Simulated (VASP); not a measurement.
# Ba (I4/mmm) in VASP: notebook

Ba is run at these levels: r2SCAN; tasks: single point.

Program: VASP 6.6.1. These are calculated values, not measurements. Logs are shortened: lines on timing, memory, paths and dates and some standing lists are left out, and cuts for length are marked.

### Step 1. The cell of the first run

The typed cell holds 1 atom: a = 4.394 Å, b = 4.394 Å, c = 4.394 Å, α = 109.44°, β = 109.44°, γ = 109.54°.

### Step 2. Single point, r2SCAN

Contents of POSCAR:

```
Ba
1.0
   -2.5379804670      2.5379804670      2.5345844657
    2.5379804670     -2.5379804670      2.5345844657
    2.5379804670      2.5379804670     -2.5345844657
Ba
1
Direct
    0.0000000000      0.0000000000      0.0000000000
```

Contents of INCAR.step1:

```
PREC = Accurate
ENCUT = 520
ISMEAR = 0
SIGMA = 0.1
LREAL = False
LASPH = True
NELM = 60
NBANDS = 11
GGA = PE
ALGO = Normal
EDIFF = 1E-4
LWAVE = True
LCHARG = False
```

Contents of INCAR.step2:

```
PREC = Accurate
ENCUT = 520
EDIFF = 1E-6
ISMEAR = 0
SIGMA = 0.1
LREAL = False
LASPH = True
NELM = 60
ALGO = Normal
ISIF = 2
LWAVE = False
LCHARG = False
METAGGA = R2SCAN
LMIXTAU = True
NBANDS = 11
ISTART = 1
```

Contents of KPOINTS:

```
Automatic mesh
0
Gamma
  12 12 12
```

Potentials or basis: VASP PAW PBE potentials, release 64 (Ba_sv).

Run with:

```console
cat potpaw_PBE.64/Ba_sv/POTCAR > POTCAR
cp INCAR.step1 INCAR
mpirun -np 1 vasp_std > vasp.out
cp INCAR.step2 INCAR
mpirun -np 1 vasp_std > vasp.out
```

OUTCAR:

```text
PREC = Accurate
   ENCUT = 520
   EDIFF = 1E-6
   ISMEAR = 0
   LREAL = False
   LASPH = True
   NELM = 60
   ISIF = 2
   METAGGA = R2SCAN
   ISTART = 1

 ion  position               nearest neighbor table
   1  0.000  0.000  0.000-

  LATTYP: Found a body centered tetragonal cell.
 ALAT       =     5.0759609340
 C/A-ratio  =     0.9986619277

  Lattice vectors:

 A1 = (  -2.5379804670,   2.5379804670,   2.5345844657)
 A2 = (   2.5379804670,  -2.5379804670,   2.5345844657)
 A3 = (   2.5379804670,   2.5379804670,  -2.5345844657)

Analysis of symmetry for initial positions (statically):
=====================================================================
 Subroutine PRICEL returns:
 Original cell was already a primitive cell.

 Routine SETGRP: Setting up the symmetry group for a
 body centered tetragonal supercell.

 Subroutine GETGRP returns: Found 16 space group operations
 (whereof 16 operations were pure point group operations)
 out of a pool of 16 trial point group operations.

The static configuration has the point symmetry D_4h.

Analysis of symmetry for dynamics (positions and initial velocities):
=====================================================================
 Subroutine PRICEL returns:
 Original cell was already a primitive cell.

 Routine SETGRP: Setting up the symmetry group for a
 body centered tetragonal supercell.

 Subroutine GETGRP returns: Found 16 space group operations
 (whereof 16 operations were pure point group operations)
 out of a pool of 16 trial point group operations.

The dynamic configuration has the point symmetry D_4h.

 Subroutine INISYM returns: Found 16 space group operations
 (whereof 16 operations are pure point group operations),
 and found     1 'primitive' translations

----------------------------------------------------------------------------------------

                                     Primitive cell

  volume of cell :      65.3045

  direct lattice vectors                    reciprocal lattice vectors
    -2.537980467  2.537980467  2.534584466     0.000000000  0.197007032  0.197270995
     2.537980467 -2.537980467  2.534584466     0.197007032  0.000000000  0.197270995
     2.537980467  2.537980467 -2.534584466     0.197007032  0.197007032  0.000000000

  length of vectors
     4.393951310  4.393951310  4.393951310     0.278796729  0.278796729  0.278610017

  position of ions in fractional coordinates (direct lattice)
     0.000000000  0.000000000  0.000000000

  ion indices of the primitive-cell ions
   primitive index   ion index
                 1           1

----------------------------------------------------------------------------------------

 KPOINTS: Automatic mesh

Automatic generation of k-mesh.
 Grid dimensions read from file:
 generate k-points for:   12   12   12

 Generating k-lattice:

  Cartesian coordinates                     Fractional coordinates (reciprocal lattice)
     0.000000000  0.016417253  0.016439250     0.083333333  0.000000000  0.000000000
     0.016417253  0.000000000  0.016439250     0.000000000  0.083333333  0.000000000
     0.016417253  0.016417253  0.000000000     0.000000000  0.000000000  0.083333333

  Length of vectors
     0.023233061  0.023233061  0.023217501

  Shift w.r.t. Gamma in fractional coordinates (k-lattice)
     0.000000000  0.000000000  0.000000000

 Subroutine IBZKPT returns following result:
 ===========================================

 Found    163 irreducible k-points:

 Following reciprocal coordinates:
            Coordinates               Weight
  0.000000  0.000000  0.000000      1.000000
  0.083333 -0.000000  0.000000      8.000000
  0.166667  0.000000  0.000000      8.000000
  0.250000 -0.000000  0.000000      8.000000
  0.333333 -0.000000  0.000000      8.000000
  0.416667 -0.000000  0.000000      8.000000
[... 16 lines left out ...]
  0.500000  0.166667  0.000000     16.000000
 -0.416667  0.166667 -0.000000     16.000000
 [... further k-points ...]
   k-points           NKPTS =    163   k-points in BZ     NKDIM =    163   number of bands    NBANDS=     11
   number of dos      NEDOS =    301   number of ions     NIONS =      1
   total plane-waves  NPLWV =  46656
   dimension x,y,z NGX =    36 NGY =   36 NGZ =   36
   dimension x,y,z NGXF=    72 NGYF=   72 NGZF=   72
   ions per type =               1
   NGX,Y,Z   is equivalent  to a cutoff of  13.62, 13.62, 13.62 a.u.
   NGXF,Y,Z  is equivalent  to a cutoff of  27.24, 27.24, 27.24 a.u.
 SYSTEM =  unknown system
   PREC   = accura    normal or accurate (medium, high low for compatibility)
   ISTART =      1    job   : 0-new  1-cont  2-samecut
   ICHARG =      0    charge: 1-file 2-atom 10-const
   ISPIN  =      1    spin polarized calculation?
   LNONCOLLINEAR =      F non collinear calculations
   LSORBIT =      F    spin-orbit coupling
   LASPH  =      T    aspherical Exc in radial PAW
   ENCUT  =  520.0 eV  38.22 Ry    6.18 a.u.   8.17  8.17  8.17*2*pi/ulx,y,z
   NELM   =     60;   NELMIN=  2; NELMDL=  0     # of ELM steps
   EDIFF  = 0.1E-05   stopping-criterion for ELM
   LREAL  =      F    real-space projection
   EDIFFG = 0.1E-04   stopping-criterion for IOM
   NSW    =      0    number of steps for IOM
   IBRION =     -1    ionic relax: 0-MD 1-quasi-New 2-CG
   NFREE  =      0    steps in history (QN), initial steepest desc. (CG)
   ISIF   =      2    stress and relaxation
   ISYM   =      2    0-nonsym 1-usesym 2-fastsym
   POTIM  = 0.5000    time-step for ionic-motion
   TEBEG  =    0.0;   TEEND  =   0.0 temperature during run
   PSTRESS=    0.0 pullay stress
   NELECT =      10.0000    total number of electrons
   NUPDOWN=      -1.0000    fix difference up-down
   EMIN   =  10.00;   EMAX   =-10.00  energy-range for DOS
   EFERMI =   0.00;   METHOD = LEGACY
   ISMEAR =     0;   SIGMA  =   0.10  broadening in eV -4-tet -1-fermi 0-gaus
   EFERMI_NEDOS =   21; number of points for ismear=-14 and -15
   IALGO  =     38    algorithm
   IMIX   =      4    mixing-type and parameters
     AMIX     =   0.40;   BMIX     =  1.00
     AMIX_MAG =   1.60;   BMIX_MAG =  1.00
  volume/ion in A,a.u.               =      65.30       440.70
  Fermi-wavevector in a.u.,A,eV,Ry     =   0.875845  1.655106 10.437081  0.767104
  Thomas-Fermi vector in A             =   1.995572
   LORBIT       =      0    0 simple, 1 ext, 2 COOP (PROOUT), +10 PAW based schemes
   METAGGA = R2SCAN    functional components
   LHFCALC =     F    Hartree Fock is set to
   AEXX    =    0.0000 exact exchange contribution
   IVDW    =     0    specifies the selected vdW correction
   LEPSILON=     F    determine dielectric tensor
   LRPA    =     F    only Hartree local field effects (RPA)
 non-spin polarized calculation
 Gauss-broadening in eV      SIGMA  =   0.10
  energy-cutoff  :      520.00
  volume of cell :       65.30
 maximum number of plane-waves:      1779
 NGX is ok and might be reduce to    36
   NGX = 17   NGY = 17   NGZ = 17

 number of electron      10.0000000 magnetization

 Free energy of the ion-electron system (eV)
  ---------------------------------------------------
  ext. energy  EPLUGINS =         0.00000000
  ---------------------------------------------------
  free energy    TOTEN  =       -26.43628992 eV

  energy without entropy =      -26.43078199  energy(sigma->0) =      -26.43353595

 E-fermi :   1.5997     XC(G=0):  -7.7089

 val. band max:        1.5870619642   @ k =   0.4167   0.2500   0.1667
 cond. band min:       1.6179881833   @ k =  -0.3333  -0.4167   0.1667
 fundamental gap:      0.0309262191
 Fermi energy:         1.5996997968

 k-point     1 :       0.0000    0.0000    0.0000
  band No.  band energies     occupation
      1     -28.3702      2.00000
      2     -12.9200      2.00000
      3     -12.9200      2.00000
      4     -12.9199      2.00000
      5      -1.2601      2.00000
      6       3.6986      0.00000
      7       3.7066      0.00000
      8       3.7066      0.00000
      9       5.0078      0.00000
     10       5.0198      0.00000
     11       8.7877      0.00000

 k-point     2 :       0.0833   -0.0000    0.0000
  band No.  band energies     occupation
      1     -28.3675      2.00000
      2     -12.9503      2.00000
      3     -12.9291      2.00000
      4     -12.9203      2.00000
      5      -1.1288      2.00000
      6       3.5870      0.00000
      7       3.6350      0.00000
      8       3.8332      0.00000
      9       4.8374      0.00000
     10       5.0009      0.00000
     11       8.9458      0.00000

 k-point     3 :       0.1667    0.0000    0.0000
  band No.  band energies     occupation
      1     -28.3602      2.00000
      2     -13.0317      2.00000
      3     -12.9537      2.00000
      4     -12.9211      2.00000
      5      -0.7586      2.00000
      6       3.3100      0.00000
      7       3.3241      0.00000
      8       4.2180      0.00000
      9       4.6931      0.00000
     10       5.0013      0.00000
     11       9.2429      0.00000

 k-point     4 :       0.2500   -0.0000    0.0000
  band No.  band energies     occupation
      1     -28.3502      2.00000
      2     -13.1393      2.00000
      3     -12.9870      2.00000
      4     -12.9222      2.00000
      5      -0.2254      2.00000
      6       2.8774      0.00000
      7       2.9942      0.00000
      8       4.8087      0.00000
      9       4.8356      0.00000
     10       5.0687      0.00000
     11       9.0902      0.00000
[... 239 lines left out ...]
 k-point    22 :       0.4167    0.1667    0.0000
  band No.  band energies     occupation
      1     -28.3278      2.00000
      2     -13.3070      2.00000
      3     -13.0933      2.00000
      4     -12.9566      2.00000
      5       1.1320      2.00000
      6       2.4226      0.00000
      7       2.4444      0.00000
      8       4.8824      0.00000
      9       5.6468      0.00000
     10       7.3000      0.00000
     11       7.5539      0.00000

 k-point    23 :       0.5000    0.1667    0.0000
  band No.  band energies     occupation
      1     -28.3302      2.00000
      2     -13.2906      2.00000
      3     -13.0792      2.00000
      4     -12.9556      2.00000
      5       1.0270      2.00000
      6       2.2966      0.00000
      7       2.5537      0.00000
      8       4.8775      0.00000
      9       5.5597      0.00000
     10       6.8000      0.00000
     11       7.9524      0.00000

 k-point    24 :      -0.4167    0.1667   -0.0000
  band No.  band energies     occupation
      1     -28.3366      2.00000
      2     -13.2439      2.00000
      3     -13.0425      2.00000
      4     -12.9525      2.00000
      5       0.6398      2.00000
      6       2.3467      0.00000
      7       2.6926      0.00000
      8       4.7179      0.00000
      9       5.5262      0.00000
     10       6.0088      0.00000
     11       8.4556      0.00000

 [... further k-points ...]

------------------------ aborting loop because EDIFF is reached ----------------------------------------

  FORCE on cell =-STRESS in cart. coord.  units (eV):
  Direction    XX          YY          ZZ          XY          YZ          ZX
  --------------------------------------------------------------------------------------
  -------------------------------------------------------------------------------------
  Total        0.0092464      0.0092464      0.0129062      0.0000000      0.0000000      0.0000000
  in kB        0.2268509      0.2268509      0.3166409      0.0000000      0.0000000      0.0000000
  external PRESSURE =       0.2567809 kB  Pullay stress =       0.0000000 kB

 VOLUME and BASIS-vectors are now :
 -----------------------------------------------------------------------------
  energy-cutoff  :      520.00
  volume of cell :       65.30
      direct lattice vectors                 reciprocal lattice vectors
    -2.537980467  2.537980467  2.534584466     0.000000000  0.197007032  0.197270995
     2.537980467 -2.537980467  2.534584466     0.197007032  0.000000000  0.197270995
     2.537980467  2.537980467 -2.534584466     0.197007032  0.197007032  0.000000000

 POSITION                                       TOTAL-FORCE (eV/Angst)
 -----------------------------------------------------------------------------------
      0.00000      0.00000      0.00000        -0.000000      0.000000      0.000000
 -----------------------------------------------------------------------------------
    total drift:                               -0.000000      0.000000      0.000000

  FREE ENERGIE OF THE ION-ELECTRON SYSTEM (eV)
  ---------------------------------------------------
  free  energy   TOTEN  =       -26.4362899168 eV

  energy  without entropy=      -26.4307819929  energy(sigma->0) =      -26.43353595
```

Wall time 5.6 min (1 thread of Intel Xeon Platinum 8488C (Sapphire Rapids), shared host); peak memory 0.29 GiB.

Results:

```
Free energy            : -26.4363 eV
Pressure               : 0.0 GPa
Band gap on the k mesh : zero (bands 5 and 6 overlap by 1.10 eV)
```

Levels at points of the mesh, in eV from the Fermi level:
```tsv
k point	band 3	band 4	band 5	band 6	band 7	band 8
(0.00, 0.00, 0.00)	-14.52	-14.52	-2.86	2.10	2.11	2.11
(0.50, 0.00, 0.00)	-14.65	-14.52	-0.84	0.89	1.11	3.45
(0.50, 0.50, 0.00)	-14.65	-14.52	-0.85	0.90	1.10	3.44
(0.50, 0.50, 0.50)	-14.81	-14.81	-0.56	-0.56	4.52	4.52
```

Caveat: the PAW data sets were made with another functional, which shifts forces and pressure a little; spin-orbit coupling is left out, which moves the levels of the heavy elements.

### Step 3. Single point, r2SCAN

POSCAR is that of step 2.

Contents of INCAR.step1:

```
SYSTEM = Ba
PREC     = Accurate       ! precision mode
ENCUT    = 520            ! plane-wave cutoff, eV
ISMEAR   = 0              ! smearing method
SIGMA    = 0.1            ! smearing width, eV
LREAL    = .False.        ! projectors in reciprocal space
LASPH    = .True.         ! aspherical terms in the spheres
NELM     = 80             ! most SCF steps
NBANDS   = 11             ! bands
GGA      = PE             ! functional
ALGO     = Normal         ! electronic algorithm
EDIFF    = 1E-4           ! SCF threshold, eV
LWAVE    = .True.         ! write WAVECAR
LCHARG   = .False.        ! write CHGCAR
```

Contents of INCAR.step2:

```
SYSTEM = Ba
PREC     = Accurate       ! precision mode
ENCUT    = 520            ! plane-wave cutoff, eV
EDIFF    = 1E-6           ! SCF threshold, eV
ISMEAR   = 0              ! smearing method
SIGMA    = 0.1            ! smearing width, eV
LREAL    = .False.        ! projectors in reciprocal space
LASPH    = .True.         ! aspherical terms in the spheres
NELM     = 80             ! most SCF steps
ALGO     = Normal         ! electronic algorithm
ISIF     = 2              ! what is computed and relaxed
LWAVE    = .False.        ! write WAVECAR
LCHARG   = .True.         ! write CHGCAR
METAGGA  = R2SCAN         ! meta-GGA
LMIXTAU  = .True.       
LELF     = .True.         ! ELF
LVHAR    = .True.       
NBANDS   = 11             ! bands
ISTART   = 1
```

Contents of KPOINTS:

```
Automatic mesh
0
Gamma
  12 12 12
  0 0 0
```

Potentials or basis: VASP PAW PBE potentials, release 64 (Ba_sv).

Run with:

```console
cat potpaw_PBE.64/Ba_sv/POTCAR > POTCAR
cp INCAR.step1 INCAR
mpirun -np 1 vasp_std > vasp.out
cp INCAR.step2 INCAR
mpirun -np 1 vasp_std > vasp.out
```

Wall time 6.1 min (1 thread of Intel Xeon Platinum 8488C (Sapphire Rapids), shared host); peak memory 0.29 GiB.

The run converged. Its results:

```yaml
Free_energy: -26.4363 eV
Pressure: 0.0 GPa
Band_gap_on_the_k_mesh: zero (bands 5 and 6 overlap by 1.10 eV)
```

Levels at points of the mesh, in eV from the Fermi level:
```csv
k point,band 2,band 3,band 4,band 5,band 6,band 7,band 8,band 9
"(0.00, 0.00, 0.00)",-14.52,-14.52,-14.52,-2.86,2.10,2.11,2.11,3.41
"(0.50, 0.00, 0.00)",-14.94,-14.65,-14.52,-0.84,0.89,1.11,3.45,4.00
"(0.50, 0.50, 0.00)",-14.94,-14.65,-14.52,-0.85,0.90,1.10,3.44,3.99
"(0.50, 0.50, 0.50)",-14.81,-14.81,-14.81,-0.56,-0.56,4.52,4.52,4.54
```

Caveat: the PAW data sets were made with another functional, which shifts forces and pressure a little; spin-orbit coupling is left out, which moves the levels of the heavy elements.
